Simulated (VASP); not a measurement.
# Nb4N in VASP: notebook

Runs on Nb4N. Level: PBE. Tasks: single point.

Program: VASP 6.6.1. These are calculated values, not measurements. Logs are shortened: lines on timing, memory, paths and dates and some standing lists are left out, and cuts for length are marked.

**1. The cell of the first run**

The cell holds a slab with vacuum, 5 atoms: a = 3.311 Å, b = 3.311 Å, c = 21.799 Å, α = 90.00°, β = 90.00°, γ = 90.00°.

**2. Single point, PBE, collinear spin, ferromagnetic start**

The input, INCAR:

```
SYSTEM = Nb4N
  PREC = Accurate
  ENCUT = 520
  EDIFF = 1E-6
  ISMEAR = 0
  SIGMA = 0.1
  LREAL = .FALSE.
  LASPH = .TRUE.
  NELM = 150
  ALGO = Normal
  ISIF = 2
  LWAVE = .FALSE.
  LCHARG = .TRUE.
  ISPIN = 2
  MAGMOM = 0 0 0 0 3
  LORBIT = 11
  LMAXMIX = 4
  LDIPOL = .TRUE.
  IDIPOL = 3
  DIPOL = 0.5 0.5 0.320
  GGA = PE
  LELF = .TRUE.
  LVHAR = .TRUE.
  LVACPOTAV = .TRUE.
  NBANDS = 40
```

The input, KPOINTS:

```
Automatic mesh
0
G
  8 8 1
  0 0 0
```

The input, POSCAR:

```
Nb4N
1.0
    3.3111160015      0.0000000000      0.0000000000
    0.0000000000      3.3111160015      0.0000000000
    0.0000000000      0.0000000000     21.7993006655
Nb N
4 1
Direct
    0.5000000000      0.5000000000      0.1834921249
    0.0000000000      0.0000000000      0.2594375887
    0.5000000000      0.5000000000      0.3336918596
    0.0000000000      0.0000000000      0.4036505941
    0.5000000000      0.5000000000      0.4215410763
```

Potentials or basis: VASP PAW PBE potentials, release 64 (Nb_sv, N).

Launch:

```bash
cat potpaw_PBE.64/Nb_sv/POTCAR potpaw_PBE.64/N/POTCAR > POTCAR
mpirun -np 1 vasp_std > vasp.out
```

OUTCAR:

```text
SYSTEM = Nb4N
   PREC = Accurate
   ENCUT = 520
   EDIFF = 1E-6
   ISMEAR = 0
   LREAL = .FALSE.
   LASPH = .TRUE.
   NELM = 150
   ISIF = 2
   ISPIN = 2
   LORBIT = 11
   GGA = PE

 ion  position               nearest neighbor table
   1  0.500  0.500  0.183-   2 2.87   2 2.87   2 2.87   2 2.87
   2  0.000  0.000  0.259-   3 2.85   3 2.85   3 2.85   3 2.85   1 2.87   1 2.87   1 2.87   1 2.87

   3  0.500  0.500  0.334-   5 1.92   4 2.79   4 2.79   4 2.79   4 2.79   2 2.85   2 2.85   2 2.85
                             2 2.85
   4  0.000  0.000  0.404-   5 2.37   5 2.37   5 2.37   5 2.37   3 2.79   3 2.79   3 2.79   3 2.79

   5  0.500  0.500  0.422-   3 1.92   4 2.37   4 2.37   4 2.37   4 2.37

  LATTYP: Found a simple tetragonal cell.
 ALAT       =     3.3111160015
 C/A-ratio  =     6.5836716852

  Lattice vectors:

 A1 = (   3.3111160015,   0.0000000000,   0.0000000000)
 A2 = (   0.0000000000,   3.3111160015,   0.0000000000)
 A3 = (   0.0000000000,   0.0000000000,  21.7993006655)

Analysis of symmetry for initial positions (statically):
=====================================================================
 Subroutine PRICEL returns:
 Original cell was already a primitive cell.

 Routine SETGRP: Setting up the symmetry group for a
 simple tetragonal supercell.

 Subroutine GETGRP returns: Found  8 space group operations
 (whereof  8 operations were pure point group operations)
 out of a pool of 16 trial point group operations.

The static configuration has the point symmetry C_4v.

Analysis of symmetry for dynamics (positions and initial velocities):
=====================================================================
 Subroutine PRICEL returns:
 Original cell was already a primitive cell.

 Routine SETGRP: Setting up the symmetry group for a
 simple tetragonal supercell.

 Subroutine GETGRP returns: Found  8 space group operations
 (whereof  8 operations were pure point group operations)
 out of a pool of 16 trial point group operations.

The dynamic configuration has the point symmetry C_4v.

Analysis of structural, dynamic, and magnetic symmetry:
=====================================================================
 Subroutine PRICEL returns:
 Original cell was already a primitive cell.

 Routine SETGRP: Setting up the symmetry group for a
 simple tetragonal supercell.

 Subroutine GETGRP returns: Found  8 space group operations
 (whereof  8 operations were pure point group operations)
 out of a pool of 16 trial point group operations.

The overall configuration has the point symmetry C_4v.

 Subroutine INISYM returns: Found  8 space group operations
 (whereof  8 operations are pure point group operations),
 and found     1 'primitive' translations

----------------------------------------------------------------------------------------

                                     Primitive cell

  volume of cell :     238.9964

  direct lattice vectors                    reciprocal lattice vectors
     3.311116001  0.000000000  0.000000000     0.302012977  0.000000000  0.000000000
     0.000000000  3.311116001  0.000000000     0.000000000  0.302012977  0.000000000
     0.000000000  0.000000000 21.799300665     0.000000000  0.000000000  0.045873031

  length of vectors
     3.311116001  3.311116001 21.799300665     0.302012977  0.302012977  0.045873031

  position of ions in fractional coordinates (direct lattice)
     0.500000000  0.500000000  0.183492125
     0.000000000  0.000000000  0.259437589
     0.500000000  0.500000000  0.333691860
     0.000000000  0.000000000  0.403650594
     0.500000000  0.500000000  0.421541076

  ion indices of the primitive-cell ions
   primitive index   ion index
                 1           1
                 2           2
                 3           3
                 4           4
                 5           5

----------------------------------------------------------------------------------------
[... 38 lines left out ...]
  0.500000  0.250000  0.000000      4.000000
  0.375000  0.375000  0.000000      4.000000
  0.500000  0.375000  0.000000      4.000000
  0.500000  0.500000  0.000000      1.000000
   k-points           NKPTS =     15   k-points in BZ     NKDIM =     15   number of bands    NBANDS=     40
   number of dos      NEDOS =    301   number of ions     NIONS =      5
   total plane-waves  NPLWV = 127008
   dimension x,y,z NGX =    28 NGY =   28 NGZ =  162
   dimension x,y,z NGXF=    56 NGYF=   56 NGZF=  324
   ions per type =               4   1
   NGX,Y,Z   is equivalent  to a cutoff of  14.06, 14.06, 12.35 a.u.
   NGXF,Y,Z  is equivalent  to a cutoff of  28.12, 28.12, 24.71 a.u.
 SYSTEM =  Nb4N
   PREC   = accura    normal or accurate (medium, high low for compatibility)
   ISTART =      0    job   : 0-new  1-cont  2-samecut
   ICHARG =      2    charge: 1-file 2-atom 10-const
   ISPIN  =      2    spin polarized calculation?
   LNONCOLLINEAR =      F non collinear calculations
   LSORBIT =      F    spin-orbit coupling
   LASPH  =      T    aspherical Exc in radial PAW
   ENCUT  =  520.0 eV  38.22 Ry    6.18 a.u.   6.16  6.16 40.53*2*pi/ulx,y,z
   NELM   =    150;   NELMIN=  2; NELMDL= -5     # of ELM steps
   EDIFF  = 0.1E-05   stopping-criterion for ELM
   LREAL  =      F    real-space projection
   EDIFFG = 0.1E-04   stopping-criterion for IOM
   NSW    =      0    number of steps for IOM
   IBRION =     -1    ionic relax: 0-MD 1-quasi-New 2-CG
   NFREE  =      0    steps in history (QN), initial steepest desc. (CG)
   ISIF   =      2    stress and relaxation
   ISYM   =      2    0-nonsym 1-usesym 2-fastsym
   POTIM  = 0.5000    time-step for ionic-motion
   TEBEG  =    0.0;   TEEND  =   0.0 temperature during run
   PSTRESS=    0.0 pullay stress
   NELECT =      57.0000    total number of electrons
   NUPDOWN=      -1.0000    fix difference up-down
   EMIN   =  10.00;   EMAX   =-10.00  energy-range for DOS
   EFERMI =   0.00;   METHOD = LEGACY
   ISMEAR =     0;   SIGMA  =   0.10  broadening in eV -4-tet -1-fermi 0-gaus
   EFERMI_NEDOS =   21; number of points for ismear=-14 and -15
   IALGO  =     38    algorithm
   IMIX   =      4    mixing-type and parameters
     AMIX     =   0.40;   BMIX     =  1.00
     AMIX_MAG =   1.60;   BMIX_MAG =  1.00
  volume/ion in A,a.u.               =      47.80       322.57
  Fermi-wavevector in a.u.,A,eV,Ry     =   1.015241  1.918528 14.023731  1.030715
  Thomas-Fermi vector in A             =   2.148516
   LORBIT       =     11    0 simple, 1 ext, 2 COOP (PROOUT), +10 PAW based schemes
   GGA     = PE    functional components
   LHFCALC =     F    Hartree Fock is set to
   AEXX    =    0.0000 exact exchange contribution
   IVDW    =     0    specifies the selected vdW correction
   LEPSILON=     F    determine dielectric tensor
   LRPA    =     F    only Hartree local field effects (RPA)
 spin polarized calculation
 Gauss-broadening in eV      SIGMA  =   0.10
  energy-cutoff  :      520.00
  volume of cell :      239.00
 maximum number of plane-waves:      6480
 NGX is ok and might be reduce to    28

 number of electron      57.0000002 magnetization       0.0272536

 dipolmoment           0.000000      0.000000     -0.002511 electrons x Angstroem

 number of electron      57.0000002 magnetization      -0.0000337

 dipolmoment           0.000000      0.000000      0.008232 electrons x Angstroem

 Free energy of the ion-electron system (eV)
  ---------------------------------------------------
  ext. energy  EPLUGINS =         0.00000000
  ---------------------------------------------------
  free energy    TOTEN  =       -47.70889713 eV

  energy without entropy =      -47.69349738  energy(sigma->0) =      -47.70119725

 E-fermi :   1.1751     XC(G=0):  -4.9602

 val. band max:        1.1317417191   @ k =   0.1250   0.0000   0.0000
 cond. band min:       1.2157718296   @ k =   0.5000   0.0000   0.0000
 fundamental gap:      0.0840301106
 Fermi energy:         1.1750633091

 spin component 1

 k-point     1 :       0.0000    0.0000    0.0000
  band No.  band energies     occupation
      1     -54.3593      1.00000
      2     -53.8584      1.00000
      3     -53.1869      1.00000
      4     -52.9701      1.00000
      5     -30.4631      1.00000
      6     -30.4631      1.00000
[... 634 lines left out ...]
     39       5.1341      0.00000
     40       7.1520      0.00000
 Fermi energy:         1.1750633091

 spin component 2

 k-point     1 :       0.0000    0.0000    0.0000
  band No.  band energies     occupation
      1     -54.3592      1.00000
      2     -53.8584      1.00000
      3     -53.1869      1.00000
      4     -52.9701      1.00000
      5     -30.4631      1.00000
      6     -30.4631      1.00000
[... 634 lines left out ...]
     39       5.1341      0.00000
     40       7.1520      0.00000

------------------------ aborting loop because EDIFF is reached ----------------------------------------

  FORCE on cell =-STRESS in cart. coord.  units (eV):
  Direction    XX          YY          ZZ          XY          YZ          ZX
  --------------------------------------------------------------------------------------
  -------------------------------------------------------------------------------------
  Total       -6.4009579     -6.4009579      8.4069473      0.0000000      0.0000000     -0.0000000
  in kB      -42.9105615    -42.9105615     56.3582570      0.0000000      0.0000000     -0.0000000
  external PRESSURE =      -9.8209553 kB  Pullay stress =       0.0000000 kB

 VOLUME and BASIS-vectors are now :
 -----------------------------------------------------------------------------
  energy-cutoff  :      520.00
  volume of cell :      239.00
      direct lattice vectors                 reciprocal lattice vectors
     3.311116001  0.000000000  0.000000000     0.302012977  0.000000000  0.000000000
     0.000000000  3.311116001  0.000000000     0.000000000  0.302012977  0.000000000
     0.000000000  0.000000000 21.799300665     0.000000000  0.000000000  0.045873031

 POSITION                                       TOTAL-FORCE (eV/Angst)
 -----------------------------------------------------------------------------------
      1.65556      1.65556      4.00000         0.000000     -0.000000      1.287041
      0.00000      0.00000      5.65556         0.000000      0.000000     -1.682577
      1.65556      1.65556      7.27425         0.000000      0.000000     -5.546868
      0.00000      0.00000      8.79930         0.000000     -0.000000      3.631153
      1.65556      1.65556      9.18930         0.000000      0.000000      2.311250
 -----------------------------------------------------------------------------------
    total drift:                                0.000000      0.000000      0.000296

  FREE ENERGIE OF THE ION-ELECTRON SYSTEM (eV)
  ---------------------------------------------------
  free  energy   TOTEN  =       -47.7088971306 eV

  energy  without entropy=      -47.6934973753  energy(sigma->0) =      -47.70119725

 vacuum level on the upper side and lower side of the slab         5.083         4.947

 total charge

# of ion       s       p       d       tot
------------------------------------------
    1        2.220   5.942   2.414  10.576
    2        2.220   6.015   2.453  10.689
    3        2.231   6.067   2.588  10.886
    4        2.167   5.992   2.412  10.571
    5        1.258   2.403   0.000   3.661
--------------------------------------------------
tot         10.096  26.420   9.867  46.383

 magnetization (x)

# of ion       s       p       d       tot
------------------------------------------
    1       -0.000  -0.000  -0.000  -0.000
    2        0.000   0.000   0.000   0.000
    3        0.000   0.000   0.000   0.000
    4        0.000  -0.000   0.000   0.000
    5        0.000  -0.000   0.000  -0.000
--------------------------------------------------
tot         -0.000  -0.000  -0.000  -0.000
```

Run time: 7.2 min. Hardware: 1 thread of Intel Xeon 6975P-C (Granite Rapids), shared host; peak memory 0.55 GiB.

What came out:

* Free energy: -47.7089 eV
* Largest force: 5.547 eV/Å
* Net moment: 0.00 μB per cell
* Valence electrons inside the program's atomic spheres: Nb 10.58, 10.69, 10.89, 10.57; N 3.66

Forces in eV/Å, atoms in the order of the input:
```
Nb   0.000  0.000  1.287
Nb   0.000  0.000 -1.683
Nb   0.000  0.000 -5.547
Nb   0.000  0.000  3.631
N    0.000  0.000  2.311
```

**3. Single point, PBE, collinear spin, ferromagnetic start**

The input, INCAR:

```
PREC = Accurate
ENCUT = 520
EDIFF = 1E-6
ISMEAR = 0
SIGMA = 0.1
LREAL = False
LASPH = True
NELM = 150
ALGO = Normal
ISIF = 2
LWAVE = False
LCHARG = True
ISPIN = 2
MAGMOM = 0 0 0 0 3
LORBIT = 11
LMAXMIX = 4
LDIPOL = True
IDIPOL = 3
DIPOL = 0.5 0.5 0.330
GGA = PE
LELF = True
LVHAR = True
LVACPOTAV = True
NBANDS = 40
```

The input, KPOINTS:

```
regular mesh
0
Gamma
  8 8 1
```

POSCAR: that of step 2 with these lines changed.

```diff
@@ -12,2 +12,2 @@
     0.0000000000      0.0000000000      0.4036505941
-    0.5000000000      0.5000000000      0.4215410763
+    0.5000000000      0.5000000000      0.4701664894
```

Potentials or basis: VASP PAW PBE potentials, release 64 (Nb_sv, N).

Launch:

```bash
cat potpaw_PBE.64/Nb_sv/POTCAR potpaw_PBE.64/N/POTCAR > POTCAR
mpirun -np 1 vasp_std > vasp.out
```

It took 9.2 min on 1 thread of Intel Xeon 6975P-C (Granite Rapids), shared host; peak memory 0.55 GiB.

The run converged. Its results:

* Free energy: -44.3519 eV
* Largest force: 5.697 eV/Å
* Net moment: 0.00 μB per cell
* Valence electrons inside the program's atomic spheres: Nb 10.59, 10.69, 10.75, 10.46; N 3.32

Forces on the atoms (eV/Å):
```
Nb   0.000  0.000  0.972
Nb   0.000  0.000 -1.000
Nb   0.000  0.000 -0.557
Nb   0.000  0.000  5.697
N    0.000  0.000 -5.111
```

Levels at points of the mesh, in eV from the Fermi level:
Spin up:
| k point | band 25 | band 26 | band 27 | band 28 | band 29 | band 30 | band 31 | band 32 | band 33 | band 34 |
| --- | --- | --- | --- | --- | --- | --- | --- | --- | --- | --- |
| (0.00, 0.00, 0.00) | -0.32 | -0.10 | 0.06 | 0.22 | 0.22 | 0.28 | 0.68 | 0.68 | 1.25 | 1.33 |
| (0.50, 0.00, 0.00) | -1.15 | -0.58 | -0.55 | -0.41 | 0.07 | 0.13 | 1.31 | 1.33 | 1.38 | 2.11 |
| (0.50, 0.50, 0.00) | -1.73 | -1.19 | -1.19 | 0.12 | 0.12 | 1.91 | 2.20 | 2.42 | 2.42 | 2.54 |
Spin down:
```
           k point  band 26  band 27  band 28  band 29  band 30  band 31  band 32  band 33
(0.00, 0.00, 0.00)    -0.10     0.05     0.22     0.22     0.28     0.68     0.68     1.25
(0.50, 0.00, 0.00)    -0.58    -0.55    -0.41     0.07     0.13     1.31     1.33     1.38
(0.50, 0.50, 0.00)    -1.19    -1.19     0.12     0.12     1.91     2.20     2.42     2.42
```

**4. Single point, PBE, collinear spin, ferromagnetic start**

The input, INCAR:

```
PREC = Accurate ; ENCUT = 520
EDIFF = 1E-6 ; ISMEAR = 0
SIGMA = 0.1 ; LREAL = F
LASPH = T ; NELM = 150
ALGO = Fast ; ISIF = 2
LWAVE = F ; LCHARG = F
ISPIN = 2 ; MAGMOM = 0 0 0 0 3
LORBIT = 11 ; LMAXMIX = 4
LDIPOL = T ; IDIPOL = 3
DIPOL = 0.5 0.5 0.340 ; GGA = PE
NBANDS = 40
```

KPOINTS is that of step 3.

POSCAR: that of step 3 with these lines changed.

```diff
@@ -12,2 +12,2 @@
     0.0000000000      0.0000000000      0.4036505941
-    0.5000000000      0.5000000000      0.4701664894
+    0.5000000000      0.5000000000      0.5187919025
```

Launch:

```bash
cat potpaw_PBE.64/Nb_sv/POTCAR potpaw_PBE.64/N/POTCAR > POTCAR
mpirun -np 1 vasp_std > vasp.out
```

Wall time 29 min (1 thread of Oxide Virtual Turin-like, shared host); peak memory 0.55 GiB.

The run converged. Its results:

| Property | Result |
| --- | --- |
| Free energy | -41.1524 eV |
| Largest force | 1.343 eV/Å |
| Net moment | 1.76 μB per cell |
| Site moments | Nb -0.23, +0.01, +0.08, -0.34; N +1.65 μB |
| Valence electrons inside the program's atomic spheres | Nb 10.58, 10.69, 10.76, 10.60; N 3.29 |

Forces in eV/Å, atoms in the order of the input:
```
Nb   0.000  0.000  0.738
Nb   0.000  0.000 -0.721
Nb   0.000  0.000 -0.307
Nb   0.000  0.000  1.343
N    0.000  0.000 -1.054
```

Levels at points of the mesh, in eV from the Fermi level:
Spin up:
```csv
k point,band 27,band 28,band 29,band 30,band 31,band 32
"(0.00, 0.00, 0.00)",-0.15,0.11,0.14,0.14,0.22,0.46
"(0.50, 0.00, 0.00)",-1.15,-0.94,0.07,0.12,0.14,0.99
"(0.50, 0.50, 0.00)",-1.42,-1.11,-0.27,-0.27,2.15,2.15
```
Spin down:
```tsv
k point	band 25	band 26	band 27	band 28	band 29	band 30
(0.00, 0.00, 0.00)	-0.10	0.10	0.10	0.18	0.19	0.25
(0.50, 0.00, 0.00)	-1.31	-0.29	-0.26	-0.10	-0.09	0.11
(0.50, 0.50, 0.00)	-1.61	-0.59	-0.59	0.53	0.53	1.56
```

**5. Single point, PBE, collinear spin, ferromagnetic start**

The input, INCAR:

```
SYSTEM = Nb4N
PREC = Accurate ; ENCUT = 520
EDIFF = 1E-6 ; ISMEAR = 0
SIGMA = 0.1 ; LREAL = .FALSE.
LASPH = .TRUE. ; NELM = 150
ALGO = Normal ; ISIF = 2
LWAVE = .FALSE. ; LCHARG = .TRUE.
ISPIN = 2 ; MAGMOM = 0 0 0 0 3
LORBIT = 11 ; LMAXMIX = 4
LDIPOL = .TRUE. ; IDIPOL = 3
DIPOL = 0.5 0.5 0.348 ; GGA = PE
LELF = .TRUE. ; LVHAR = .TRUE.
LVACPOTAV = .TRUE. ; NBANDS = 40
```

The input, KPOINTS:

```
regular mesh
0
G
  8 8 1
  0 0 0
```

POSCAR: that of step 4 with these lines changed.

```diff
@@ -12,2 +12,2 @@
     0.0000000000      0.0000000000      0.4036505941
-    0.5000000000      0.5000000000      0.5187919025
+    0.5000000000      0.5000000000      0.5600776306
```

Launch:

```bash
cat potpaw_PBE.64/Nb_sv/POTCAR potpaw_PBE.64/N/POTCAR > POTCAR
mpirun -np 1 vasp_std > vasp.out
```

Wall time 27 min (1 thread of Oxide Virtual Turin-like, shared host); peak memory 0.53 GiB.

It converged, with:

* Free energy: -40.6286 eV
* Largest force: 0.743 eV/Å
* Net moment: 2.11 μB per cell
* Site moments: Nb -0.27, +0.03, +0.04, -0.26; N +1.86 μB
* Valence electrons inside the program's atomic spheres: Nb 10.58, 10.69, 10.75, 10.63; N 3.28

Forces on the atoms (eV/Å):
```
Nb   0.000  0.000  0.704
Nb   0.000  0.000 -0.743
Nb   0.000  0.000  0.040
Nb   0.000  0.000  0.274
N    0.000  0.000 -0.274
```

Levels at points of the mesh, in eV from the Fermi level:
Spin up:
```
           k point  band 28  band 29  band 30  band 31  band 32  band 33
(0.00, 0.00, 0.00)     0.15     0.15     0.16     0.23     0.43     0.43
(0.50, 0.00, 0.00)    -1.09     0.07     0.13     0.15     0.37     1.06
(0.50, 0.50, 0.00)    -1.46    -0.34    -0.34     2.03     2.03     2.24
```
Spin down:
```
           k point  band 24  band 25  band 26  band 27  band 28  band 29  band 30  band 31
(0.00, 0.00, 0.00)    -0.27    -0.26     0.00     0.10     0.10     0.16     0.27     0.27
(0.50, 0.00, 0.00)    -1.30    -1.29    -0.13    -0.12    -0.11    -0.07     0.14     1.00
(0.50, 0.50, 0.00)    -1.58    -1.58    -0.49    -0.49     0.70     0.70     1.40     1.88
```

**6. The runs side by side**

| cell | gap on the mesh (eV) | moment (μB) | largest force (eV/Å) |
| --- | --- | --- | --- |
| as given, atomic positions A | none | 0.00 | 5.55 |
| as given, atomic positions B | none | 0.00 | 5.70 |
| as given, atomic positions C | none | 1.76 | 1.34 |
| as given, atomic positions D | none | 2.11 | 0.74 |

Alike in all rows: task single point; level PBE; potentials or basis VASP PAW PBE potentials, release 64 (Nb_sv, N); spin collinear, ferromagnetic start; k mesh 8 × 8 × 1; cutoff (eV) 520; smearing gaussian 0.1 eV.

Absolute energies hang on the potentials; compare differences alone.

The gap in the log of VASP goes by the Fermi energy; the results here count the filled bands.